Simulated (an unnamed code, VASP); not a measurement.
## Ta5AlB2: VASP beside the unnamed code

```
Ta Al B
1.0
    -0.00011   -4.33990    0.00120
     4.33935    0.00009   -0.00148
    -2.17194    2.16790    6.27019
Ta Al B
5 1 2
Direct
  0.64647 0.14703 0.29344
  0.85352 0.35292 0.70656
  0.35354 0.85299 0.70656
  0.14648 0.64704 0.29344
  0.00002 0.99998 0.00003
  0.50000 0.50000 0.99998
  0.23704 0.23728 0.47427
  0.76293 0.76276 0.52572
```

Change from the starting cell: cell x1, atoms moved at random (sigma 0.15 Å) and cell strained at random (1.5 %), then relaxed without symmetry.

Alike in both runs: functional PBE; k mesh 6 × 6 × 6; occupations gaussian, width 0.2 eV; no spin polarisation.

The unnamed code relaxed the structure, and its values are those at the end. VASP's run is a single point on that final structure, the one shown.

|  | VASP | unnamed code |
| --- | --- | --- |
| version | VASP 6.6.1 | unnamed code |
| potentials or method | VASP PAW PBE potentials, release 64 (Ta_pv, Al, B) | scalar-relativistic, plane waves, PAW |
| plane-wave cutoff (eV) | 500 | 420 |
| valence electrons in the cell | 64 | 74 |

VASP gave:

```
gap on the k mesh at the Fermi level (eV) : none
pressure (GPa)                            : 0.2
rms of the force components (eV/Å)        : 0.009
```

Problem. What did the unnamed code give for the same quantities?

Solution. gap on the k mesh at the Fermi level (eV): none; pressure (GPa): 0.0; rms of the force components (eV/Å): 0.004.

A gap of «none» marks a metal or a gap that the smearing closes. VASP's potentials hold 64 valence electrons a cell and the unnamed code's 74, so a difference there can come from the potentials and not from the codes.

Neither program's run includes spin-orbit coupling.

How long it took:

|  | VASP | unnamed code |
| --- | --- | --- |
| wall time | not given | 192 s |
| run on | 1 core | 1 thread |
| processor | virtual AMD Turin | Intel Xeon 6975P-C (Granite Rapids) |
| launch command | `mpirun -np 1 vasp_std > vasp.out` | `dft run input.yaml --threads 1 --pin off --max-ram 2560MiB --backend cpu --events-out ev --progress --plain --runs-dir out` |

Each time is that of a single run on a shared host, so it is rough. The unnamed code's time covers its whole relaxation, of 7 steps. The unnamed code was a development build.
